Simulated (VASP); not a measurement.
# ReAgSeCl2 (Cmcm) in VASP: further runs

ReAgSeCl2 is run at these levels: PBE, revPBE, PBE+U; tasks: single point.

Program: VASP 6.6.1. These are calculated values, not measurements. Logs are shortened: lines on timing, memory, paths and dates and some standing lists are left out, and cuts for length are marked.

**1. The cell of the first run**

It takes space group Cmcm (No. 63, orthorhombic). The conventional cell has a = 3.780 Å, b = 13.054 Å, c = 8.400 Å, α = 90.00°, β = 90.00°, γ = 90.00°. Within 3.6 Å of Cl (site symmetry m) lie 3 Re at 2.71 to 3.03 Å and 2 Ag at 2.83 Å and 3 Cl at 3.16 to 3.26 Å and 2 Se at 3.38 Å. Re (site symmetry m2m) has 2 Se at 2.52 Å and 6 Cl at 2.71 to 3.03 Å within 3.3 Å. Ag (site symmetry 2/m) has 2 Se at 2.35 Å and 4 Cl at 2.83 Å within 3.1 Å. Within 3.1 Å of Se (site symmetry m2m) lie 2 Ag at 2.35 Å and 2 Re at 2.52 Å.

**2. Single point, PBE**

Contents of INCAR:

```
PREC = Accurate
ENCUT = 600
EDIFF = 1E-6
ISMEAR = 0
SIGMA = 0.1186
LREAL = False
LASPH = True
NELM = 120
ALGO = Normal
ISIF = 2
LWAVE = False
LCHARG = False
GGA = PE
NBANDS = 49
GGA_COMPAT = False
```

Contents of KPOINTS:

```
Automatic mesh
0
Gamma
  5 5 2
```

Contents of POSCAR:

```
ReAgSeCl2
1.0
    3.7803830000      0.0000000000      0.0000000000
    1.8901920000     -6.5268970000      0.0000000000
    0.0000000000      0.0000000000     -8.4004290000
Cl Re Ag Se
4 2 2 2
Direct
    0.3437800000      0.3124400000      0.4378500000
    0.6562200000      0.6875600000      0.9378500000
    0.6562200000      0.6875600000      0.5621500000
    0.3437800000      0.3124400000      0.0621500000
    0.2915200000      0.4169600000      0.7500000000
    0.7084800000      0.5830400000      0.2500000000
    0.0000000000      0.0000000000      0.5000000000
    0.0000000000      0.0000000000      0.0000000000
    0.9190300000      0.1619400000      0.7500000000
    0.0809700000      0.8380600000      0.2500000000
```

Potentials or basis: VASP PAW PBE potentials, release 64 (Cl, Re, Ag, Se).

On the command line:

```sh
cat potpaw_PBE.64/Cl/POTCAR potpaw_PBE.64/Re/POTCAR potpaw_PBE.64/Ag/POTCAR potpaw_PBE.64/Se/POTCAR > POTCAR
mpirun -np 1 vasp_std > vasp.out
```

OUTCAR:

```text
PREC = Accurate
   ENCUT = 600
   EDIFF = 1E-6
   ISMEAR = 0
   LREAL = False
   LASPH = True
   NELM = 120
   ISIF = 2
   GGA = PE

 ion  position               nearest neighbor table
   1  0.344  0.312  0.438-   5 2.71   7 2.83   7 2.83   6 3.03   6 3.03
   2  0.656  0.688  0.938-   6 2.71   8 2.83   8 2.83   5 3.03   5 3.03
   3  0.656  0.688  0.562-   6 2.71   7 2.83   7 2.83   5 3.03   5 3.03
   4  0.344  0.312  0.062-   5 2.71   8 2.83   8 2.83   6 3.03   6 3.03
   5  0.292  0.417  0.750-   9 2.52   9 2.52   4 2.71   1 2.71   2 3.03   3 3.03   2 3.03   3 3.03

   6  0.708  0.583  0.250-  10 2.52  10 2.52   2 2.71   3 2.71   1 3.03   4 3.03   1 3.03   4 3.03

   7  0.000  0.000  0.500-   9 2.35  10 2.35   3 2.83   1 2.83   3 2.83   1 2.83
   8  0.000  0.000  0.000-   9 2.35  10 2.35   2 2.83   4 2.83   4 2.83   2 2.83
   9  0.919  0.162  0.750-   7 2.35   8 2.35   5 2.52   5 2.52
  10  0.081  0.838  0.250-   7 2.35   8 2.35   6 2.52   6 2.52

  LATTYP: Found a base centered orthorhombic cell.
 ALAT       =     3.7803830000
 B/A-ratio  =     3.4530347851
 C/A-ratio  =     2.2221105639

  Lattice vectors:

 A1 = (   1.8901910000,   6.5268970000,   0.0000000000)
 A2 = (   1.8901920000,  -6.5268970000,   0.0000000000)
 A3 = (   0.0000000000,   0.0000000000,  -8.4004290000)

Analysis of symmetry for initial positions (statically):
=====================================================================
 Subroutine PRICEL returns:
 Original cell was already a primitive cell.

 Routine SETGRP: Setting up the symmetry group for a
 base centered orthorhombic supercell.

 Subroutine GETGRP returns: Found  8 space group operations
 (whereof  4 operations were pure point group operations)
 out of a pool of  8 trial point group operations.

The static configuration has the point symmetry C_2h.
 The point group associated with its full space group is D_2h.

Analysis of symmetry for dynamics (positions and initial velocities):
=====================================================================
 Subroutine PRICEL returns:
 Original cell was already a primitive cell.

 Routine SETGRP: Setting up the symmetry group for a
 base centered orthorhombic supercell.

 Subroutine GETGRP returns: Found  8 space group operations
 (whereof  4 operations were pure point group operations)
 out of a pool of  8 trial point group operations.

The dynamic configuration has the point symmetry C_2h.
 The point group associated with its full space group is D_2h.

 Subroutine INISYM returns: Found  8 space group operations
 (whereof  4 operations are pure point group operations),
 and found     1 'primitive' translations

----------------------------------------------------------------------------------------

                                     Primitive cell

  volume of cell :     207.2736

  direct lattice vectors                    reciprocal lattice vectors
     3.780383000  0.000000000  0.000000000     0.264523462  0.076606101  0.000000000
     1.890192000 -6.526897000  0.000000000     0.000000000 -0.153212162  0.000000000
     0.000000000  0.000000000 -8.400429000     0.000000000  0.000000000 -0.119041539

  length of vectors
     3.780383000  6.795087214  8.400429000     0.275392732  0.153212162  0.119041539

  position of ions in fractional coordinates (direct lattice)
     0.343780000  0.312440000  0.437850000
     0.656220000  0.687560000  0.937850000
     0.656220000  0.687560000  0.562150000
     0.343780000  0.312440000  0.062150000
     0.291520000  0.416960000  0.750000000
     0.708480000  0.583040000  0.250000000
     0.000000000  0.000000000  0.500000000
     0.000000000  0.000000000  0.000000000
     0.919030000  0.161940000  0.750000000
     0.080970000  0.838060000  0.250000000

  ion indices of the primitive-cell ions
   primitive index   ion index
                 1           1
                 2           2
                 3           3
                 4           4
                 5           5
                 6           6
                 7           7
                 8           8
                 9           9
                10          10

----------------------------------------------------------------------------------------

 KPOINTS: Automatic mesh

Automatic generation of k-mesh.
 Grid dimensions read from file:
 generate k-points for:    5    5    2

 Generating k-lattice:

  Cartesian coordinates                     Fractional coordinates (reciprocal lattice)
     0.052904692  0.015321220  0.000000000     0.200000000  0.000000000  0.000000000
     0.000000000 -0.030642432  0.000000000     0.000000000  0.200000000  0.000000000
     0.000000000  0.000000000 -0.059520770     0.000000000  0.000000000  0.500000000

  Length of vectors
     0.055078546  0.030642432  0.059520770

  Shift w.r.t. Gamma in fractional coordinates (k-lattice)
     0.000000000  0.000000000  0.000000000

 Subroutine IBZKPT returns following result:
 ===========================================

 Found     18 irreducible k-points:

 Following reciprocal coordinates:
            Coordinates               Weight
  0.000000  0.000000  0.000000      1.000000
  0.200000  0.000000  0.000000      4.000000
  0.400000  0.000000  0.000000      4.000000
  0.000000  0.200000  0.000000      2.000000
  0.400000  0.200000  0.000000      2.000000
 -0.400000  0.200000  0.000000      4.000000
[... 10 lines left out ...]
  0.000000  0.400000  0.500000      2.000000
 -0.200000  0.400000  0.500000      2.000000
   k-points           NKPTS =     18   k-points in BZ     NKDIM =     18   number of bands    NBANDS=     49
   number of dos      NEDOS =    301   number of ions     NIONS =     10
   total plane-waves  NPLWV = 113400
   dimension x,y,z NGX =    30 NGY =   54 NGZ =   70
   dimension x,y,z NGXF=    60 NGYF=  108 NGZF=  140
   ions per type =               4   2   2   2
   NGX,Y,Z   is equivalent  to a cutoff of  13.19, 13.21, 13.85 a.u.
   NGXF,Y,Z  is equivalent  to a cutoff of  26.39, 26.42, 27.71 a.u.
 SYSTEM =  unknown system
   PREC   = accura    normal or accurate (medium, high low for compatibility)
   ISTART =      0    job   : 0-new  1-cont  2-samecut
   ICHARG =      2    charge: 1-file 2-atom 10-const
   ISPIN  =      1    spin polarized calculation?
   LNONCOLLINEAR =      F non collinear calculations
   LSORBIT =      F    spin-orbit coupling
   LASPH  =      T    aspherical Exc in radial PAW
   ENCUT  =  600.0 eV  44.10 Ry    6.64 a.u.   7.55 13.57 16.78*2*pi/ulx,y,z
   NELM   =    120;   NELMIN=  2; NELMDL= -5     # of ELM steps
   EDIFF  = 0.1E-05   stopping-criterion for ELM
   LREAL  =      F    real-space projection
   EDIFFG = 0.1E-04   stopping-criterion for IOM
   NSW    =      0    number of steps for IOM
   IBRION =     -1    ionic relax: 0-MD 1-quasi-New 2-CG
   NFREE  =      0    steps in history (QN), initial steepest desc. (CG)
   ISIF   =      2    stress and relaxation
   ISYM   =      2    0-nonsym 1-usesym 2-fastsym
   POTIM  = 0.5000    time-step for ionic-motion
   TEBEG  =    0.0;   TEEND  =   0.0 temperature during run
   PSTRESS=    0.0 pullay stress
   NELECT =      76.0000    total number of electrons
   NUPDOWN=      -1.0000    fix difference up-down
   EMIN   =  10.00;   EMAX   =-10.00  energy-range for DOS
   EFERMI =   0.00;   METHOD = LEGACY
   ISMEAR =     0;   SIGMA  =   0.12  broadening in eV -4-tet -1-fermi 0-gaus
   EFERMI_NEDOS =   21; number of points for ismear=-14 and -15
   IALGO  =     38    algorithm
   IMIX   =      4    mixing-type and parameters
     AMIX     =   0.40;   BMIX     =  1.00
     AMIX_MAG =   1.60;   BMIX_MAG =  1.00
  volume/ion in A,a.u.               =      20.73       139.88
  Fermi-wavevector in a.u.,A,eV,Ry     =   1.171740  2.214268 18.680462  1.372975
  Thomas-Fermi vector in A             =   2.308179
   LORBIT       =      0    0 simple, 1 ext, 2 COOP (PROOUT), +10 PAW based schemes
   GGA     = PE    functional components
   LHFCALC =     F    Hartree Fock is set to
   AEXX    =    0.0000 exact exchange contribution
   IVDW    =     0    specifies the selected vdW correction
   LEPSILON=     F    determine dielectric tensor
   LRPA    =     F    only Hartree local field effects (RPA)
 non-spin polarized calculation
 Gauss-broadening in eV      SIGMA  =   0.12
  energy-cutoff  :      600.00
  volume of cell :      207.27
 maximum number of plane-waves:      6970
 NGX is ok and might be reduce to    30

 number of electron      75.9999993 magnetization

 Free energy of the ion-electron system (eV)
  ---------------------------------------------------
  ext. energy  EPLUGINS =         0.00000000
  ---------------------------------------------------
  free energy    TOTEN  =       -40.74292876 eV

  energy without entropy =      -40.65954614  energy(sigma->0) =      -40.70123745

 E-fermi :   5.1180     XC(G=0): -10.2865

 val. band max:        5.0877293814   @ k =   0.4000   0.0000   0.5000
 cond. band min:       5.1185795250   @ k =  -0.2000   0.4000   0.5000
 fundamental gap:      0.0308501437
 Fermi energy:         5.1180094933

 k-point     1 :       0.0000    0.0000    0.0000
  band No.  band energies     occupation
      1     -11.5717      2.00000
      2     -11.1205      2.00000
      3     -10.9108      2.00000
      4     -10.6082      2.00000
      5      -9.0906      2.00000
      6      -8.8467      2.00000
[... 41 lines left out ...]
     48      10.5207      0.00000
     49      10.9711      0.00000

 k-point     2 :       0.2000    0.0000    0.0000
  band No.  band energies     occupation
      1     -11.4315      2.00000
      2     -11.0196      2.00000
      3     -10.9152      2.00000
      4     -10.6121      2.00000
      5      -9.0547      2.00000
      6      -8.7212      2.00000
[... 824 lines left out ...]
 k-point    18 :      -0.2000    0.4000    0.5000
  band No.  band energies     occupation
      1     -11.2101      2.00000
      2     -11.2101      2.00000
      3     -10.7949      2.00000
      4     -10.7949      2.00000
      5      -8.8951      2.00000
      6      -8.8951      2.00000
[... 41 lines left out ...]
     48       9.3734      0.00000
     49      11.0316      0.00000

------------------------ aborting loop because EDIFF is reached ----------------------------------------

  FORCE on cell =-STRESS in cart. coord.  units (eV):
  Direction    XX          YY          ZZ          XY          YZ          ZX
  --------------------------------------------------------------------------------------
  -------------------------------------------------------------------------------------
  Total       -3.9181306      0.9897706      4.2593398     -0.0000001      0.0000000      0.0000000
  in kB      -30.2862469      7.6506991     32.9237156     -0.0000006      0.0000000      0.0000000
  external PRESSURE =       3.4293892 kB  Pullay stress =       0.0000000 kB

 VOLUME and BASIS-vectors are now :
 -----------------------------------------------------------------------------
  energy-cutoff  :      600.00
  volume of cell :      207.27
      direct lattice vectors                 reciprocal lattice vectors
     3.780383000  0.000000000  0.000000000     0.264523462  0.076606101  0.000000000
     1.890192000 -6.526897000  0.000000000     0.000000000 -0.153212162  0.000000000
     0.000000000  0.000000000 -8.400429000     0.000000000  0.000000000 -0.119041539

 POSITION                                       TOTAL-FORCE (eV/Angst)
 -----------------------------------------------------------------------------------
      1.89019     -2.03926     -3.67813         0.000000     -1.067794     -0.556664
      3.78038     -4.48763     -7.87834        -0.000000      1.067794     -0.556664
      3.78038     -4.48763     -4.72230        -0.000000      1.067794      0.556664
      1.89019     -2.03926     -0.52209         0.000000     -1.067794      0.556664
      1.89019     -2.72145     -6.30032        -0.000000      1.978390     -0.000000
      3.78038     -3.80544     -2.10011         0.000000     -1.978390     -0.000000
      0.00000      0.00000     -4.20021         0.000000      0.000000     -0.000000
      0.00000      0.00000      0.00000        -0.000000      0.000000     -0.000000
      3.78038     -1.05697     -6.30032         0.000000     -3.030386     -0.000000
      1.89019     -5.46993     -2.10011        -0.000000      3.030386      0.000000
 -----------------------------------------------------------------------------------
    total drift:                                0.000000      0.000000     -0.000000

  FREE ENERGIE OF THE ION-ELECTRON SYSTEM (eV)
  ---------------------------------------------------
  free  energy   TOTEN  =       -40.7429287627 eV

  energy  without entropy=      -40.6595461368  energy(sigma->0) =      -40.70123745
```

Run time: 3.3 min. Hardware: 1 thread of Intel Xeon 6975P-C (Granite Rapids), shared host; peak memory 0.44 GiB.

What came out:

| Property | Result |
| --- | --- |
| Free energy | -40.7429 eV |
| Pressure | 0.3 GPa |
| Largest force | 3.030 eV/Å |
| Band gap on the k mesh | zero (bands 38 and 39 overlap by 0.46 eV) |

Forces in eV/Å, atoms in the order of the input:
```
Cl   0.000 -1.068 -0.557
Cl   0.000  1.068 -0.557
Cl   0.000  1.068  0.557
Cl   0.000 -1.068  0.557
Re   0.000  1.978  0.000
Re   0.000 -1.978  0.000
Ag   0.000  0.000  0.000
Ag   0.000  0.000  0.000
Se   0.000 -3.030  0.000
Se   0.000  3.030  0.000
```

Levels at points of the mesh, in eV from the Fermi level:
```
           k point  band 36  band 37  band 38  band 39  band 40  band 41
(0.00, 0.00, 0.00)    -0.72    -0.56    -0.09     0.12     0.17     0.17
(0.00, 0.00, 0.50)    -0.69    -0.34    -0.34    -0.27    -0.27     1.19
```

Caveat: the k points lie up to 0.37 Å⁻¹ apart; spin-orbit coupling is left out, which moves the levels of the heavy elements; forces of over 1 eV/Å act on the atoms, so gaps and moduli don't describe the material at rest.

**3. Single point, revPBE**

Contents of INCAR:

```
SYSTEM = ReAgSeCl2
PREC = Accurate
ENCUT = 600
EDIFF = 1E-6
ISMEAR = 0
SIGMA = 0.1186
LREAL = .False.
LASPH = .True.
NELM = 120
ALGO = Normal
ISIF = 2
LWAVE = .False.
LCHARG = .True.
GGA = RE
LELF = .True.
LVHAR = .True.
NBANDS = 49
GGA_COMPAT = .False.
```

Contents of KPOINTS:

```
Automatic mesh
0
Gamma
  5 5 2
  0 0 0
```

POSCAR is that of step 2.

Potentials or basis: VASP PAW PBE potentials, release 64 (Cl, Re, Ag, Se).

On the command line:

```sh
cat potpaw_PBE.64/Cl/POTCAR potpaw_PBE.64/Re/POTCAR potpaw_PBE.64/Ag/POTCAR potpaw_PBE.64/Se/POTCAR > POTCAR
mpirun -np 1 vasp_std > vasp.out
```

Wall time 3.3 min (1 thread of Intel Xeon 6975P-C (Granite Rapids), shared host); peak memory 0.44 GiB.

It converged, with:

```yaml
Free_energy: -37.1667 eV
Pressure: 2.3 GPa
Largest_force: 3.083 eV/Å
Band_gap_on_the_k_mesh: zero (bands 38 and 39 overlap by 0.46 eV)
```

Forces in eV/Å, atoms in the order of the input:
```
Cl   0.000 -1.074 -0.528
Cl   0.000  1.074 -0.528
Cl   0.000  1.074  0.528
Cl   0.000 -1.074  0.528
Re   0.000  1.992  0.000
Re   0.000 -1.992  0.000
Ag   0.000  0.000  0.000
Ag   0.000  0.000  0.000
Se   0.000 -3.083  0.000
Se   0.000  3.083  0.000
```

Stress tensor (GPa, compression positive):
```
-1.19  0.00  0.00
 0.00  2.66  0.00
 0.00  0.00  5.55
```

Levels at points of the mesh, in eV from the Fermi level:
```tsv
k point	band 35	band 36	band 37	band 38	band 39	band 40	band 41	band 42
(0.00, 0.00, 0.00)	-0.77	-0.72	-0.56	-0.09	0.15	0.16	0.17	1.25
(0.00, 0.00, 0.50)	-0.68	-0.68	-0.34	-0.34	-0.26	-0.26	1.21	1.21
```

Caveat: the k points lie up to 0.37 Å⁻¹ apart; the PAW data sets were made with another functional, which shifts forces and pressure a little; spin-orbit coupling is left out, which moves the levels of the heavy elements.

**4. Single point, PBE+U**

Contents of INCAR:

```
PREC = Accurate
ENCUT = 600
EDIFF = 1E-6
ISMEAR = 0
SIGMA = 0.1186
LREAL = False
LASPH = True
NELM = 200
ALGO = Normal
ISIF = 2
LWAVE = False
LCHARG = False
LMAXMIX = 4
LDAU = True
LDAUTYPE = 2
LDAUL = -1 -1 2 -1
LDAUU = 0 0 6 0
LDAUJ = 0 0 0 0
LDAUPRINT = 1
GGA = PE
NBANDS = 49
GGA_COMPAT = False
```

Contents of KPOINTS:

```
Automatic mesh
0
Gamma
  5 5 2
```

POSCAR is that of step 3.

On the command line:

```sh
cat potpaw_PBE.64/Cl/POTCAR potpaw_PBE.64/Re/POTCAR potpaw_PBE.64/Ag/POTCAR potpaw_PBE.64/Se/POTCAR > POTCAR
mpirun -np 1 vasp_std > vasp.out
```

It took 2.8 min on 1 thread of Intel Xeon 6975P-C (Granite Rapids), shared host; peak memory 0.44 GiB.

The run converged. Its results:

```
Free energy            : -37.6118 eV
Pressure               : -0.2 GPa
Largest force          : 3.065 eV/Å
Band gap on the k mesh : zero (bands 38 and 39 overlap by 0.46 eV)
```

Forces on the atoms (eV/Å):
```
Cl   0.000 -1.042 -0.593
Cl   0.000  1.042 -0.593
Cl   0.000  1.042  0.593
Cl   0.000 -1.042  0.593
Re   0.000  2.144  0.000
Re   0.000 -2.144  0.000
Ag   0.000  0.000  0.000
Ag   0.000  0.000  0.000
Se   0.000 -3.065  0.000
Se   0.000  3.065  0.000
```

Stress tensor (GPa, compression positive):
```
-3.36  0.00  0.00
 0.00 -0.09  0.00
 0.00  0.00  2.81
```

Levels at points of the mesh, in eV from the Fermi level:
| k point | band 36 | band 37 | band 38 | band 39 | band 40 | band 41 |
| --- | --- | --- | --- | --- | --- | --- |
| (0.00, 0.00, 0.00) | -0.73 | -0.60 | -0.05 | 0.15 | 0.15 | 0.15 |
| (0.00, 0.00, 0.50) | -0.68 | -0.35 | -0.35 | -0.25 | -0.25 | 1.21 |

Eigenvalues of the final occupation matrices:
| site | spin | trace | eigenvalues |
| --- | --- | --- | --- |
| site 7 d | 1 | 4.80 | 0.95 0.95 0.96 0.97 0.97 |
| site 7 d | 2 | 4.80 | 0.95 0.95 0.96 0.97 0.97 |
| site 8 d | 1 | 4.80 | 0.95 0.95 0.96 0.97 0.97 |
| site 8 d | 2 | 4.80 | 0.95 0.95 0.96 0.97 0.97 |

Caveat: the k points lie up to 0.37 Å⁻¹ apart; spin-orbit coupling is left out, which moves the levels of the heavy elements; U without spin polarisation on a metal has little footing; forces of over 1 eV/Å act on the atoms, so gaps and moduli don't describe the material at rest.

**5. Summary**

```tsv
level	U	gap on the mesh (eV)	pressure (GPa)	largest force (eV/Å)
PBE	-	none	0.3	3.03
revPBE	-	none	2.3	3.08
PBE+U	Ag d U = 6.0 eV	none	-0.2	3.06
```

Alike in all rows: task single point; potentials or basis VASP PAW PBE potentials, release 64 (Cl, Re, Ag, Se); no spin polarisation; cell as given; k mesh 5 × 5 × 2; cutoff (eV) 600; smearing gaussian 0.1186 eV.

Caveats: all runs use coarse meshes; spin-orbit coupling is left out, which moves the levels of the heavy elements; forces of over 1 eV/Å act on the atoms, so gaps and moduli don't describe the material at rest (at least some runs); the PAW data sets were made with another functional, which shifts forces and pressure a little (at least some runs); U without spin polarisation on a metal has little footing (at least some runs).

Total energies depend on the potentials used, so only differences within one code and one set of settings carry meaning.

The gap in the log of VASP goes by the Fermi energy; the results here count the filled bands.